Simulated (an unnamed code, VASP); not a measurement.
## Ti3Al2 in VASP and in the unnamed code

Contents of INCAR:

```
SYSTEM = Ti3Al2
PREC = Accurate
ENCUT = 600
EDIFF = 1E-6
ISMEAR = 0
SIGMA = 0.2
LREAL = .FALSE.
LASPH = .TRUE.
NELM = 60
ALGO = Fast
ISIF = 3
LWAVE = .FALSE.
LCHARG = .FALSE.
GGA = PE
IBRION = 2
NSW = 36
EDIFFG = -0.08
```

The input KPOINTS:

```
Automatic mesh
0
G
  4 4 4
  0 0 0
```

Contents of POSCAR:

```
Ti3Al2
1.0
    4.3665299900      0.0000000000      0.0000000000
    0.0000000000      4.3665299900      0.0000000000
    0.0000000000      0.0000000000      4.3534787600
Ti Al
3 2
Direct
    0.5000000000      0.5000000000      0.2520342700
    0.5000000000      0.5000000000      0.7479657300
    0.0000000000      0.0000000000      0.5000000000
    0.0000000000      0.5000000000      0.5000000000
    0.5000000000      0.0000000000      0.5000000000
```

Input for the unnamed code:

```yaml
crystal:
  lattice:
    - [4.36652999, 0.0, 0.0]
    - [0.0, 4.36652999, 0.0]
    - [0.0, 0.0, 4.35347876]
  atoms:
    - { symbol: Ti, position: [0.5, 0.5, 0.25203427] }
    - { symbol: Ti, position: [0.5, 0.5, 0.74796573] }
    - { symbol: Ti, position: [0.0, 0.0, 0.5] }
    - { symbol: Al, position: [0.0, 0.5, 0.5] }
    - { symbol: Al, position: [0.5, 0.0, 0.5] }
basis:
  ecutwfc: 420
kpoints:
  mp_grid: { grid: [4, 4, 4] }
hamiltonian:
  xc: pbe
scf:
  occupations: { method: gaussian, width: 0.2 }
  lower_state_search: "off"
output:
  forces: true
  stress: true
  eigenvalues: true
relax:
  adjacent_minimum: "off"
  f_tol: 0.08
  max_steps: 16
  cell: { stress_tol: 0.8 }
```

Alike in both runs: task relaxation of cell and atoms; functional PBE; k mesh 4 × 4 × 4; occupations gaussian, width 0.2 eV; no spin polarisation.

|  | VASP | unnamed code |
| --- | --- | --- |
| version | VASP 6.6.1 | unnamed code |
| potentials or method | VASP PAW PBE potentials, release 64 (Ti_sv, Al) | scalar-relativistic, plane waves, PAW |
| plane-wave cutoff (eV) | 600 | 420 |
| valence electrons in the cell | 42 | 42 |

The unnamed code gave:

```
gap on the k mesh at the Fermi level, each at its own relaxed structure (eV)  : none
relaxed volume (Å³/atom)                                                      : 23.98
relaxed length of the cell vector where the two differ most in proportion (Å) : 4.648
```

What did VASP give for the same quantities?

gap on the k mesh at the Fermi level, each at its own relaxed structure (eV): none; relaxed volume (Å³/atom): 24.02; relaxed length of the cell vector where the two differ most in proportion (Å): 4.629.

A gap of «none» marks a metal or a gap that the smearing closes.

The k mesh is coarse, so the values compare programs but aren't converged. Noted on VASP's run: the volume moved by over 15 %.

How long it took:

- unnamed code: 74 s of wall time on 1 thread of an Intel Xeon at 2.5 GHz (Skylake/Cascade Lake), started by `dft run input.yaml --threads 1 --pin off --max-ram 2560MiB --backend cpu --events-out ev --progress --plain --runs-dir out`.

Each time is that of a single run on a shared host, so it is rough. The unnamed code's time covers its whole relaxation, of 9 steps. The unnamed code was a development build.
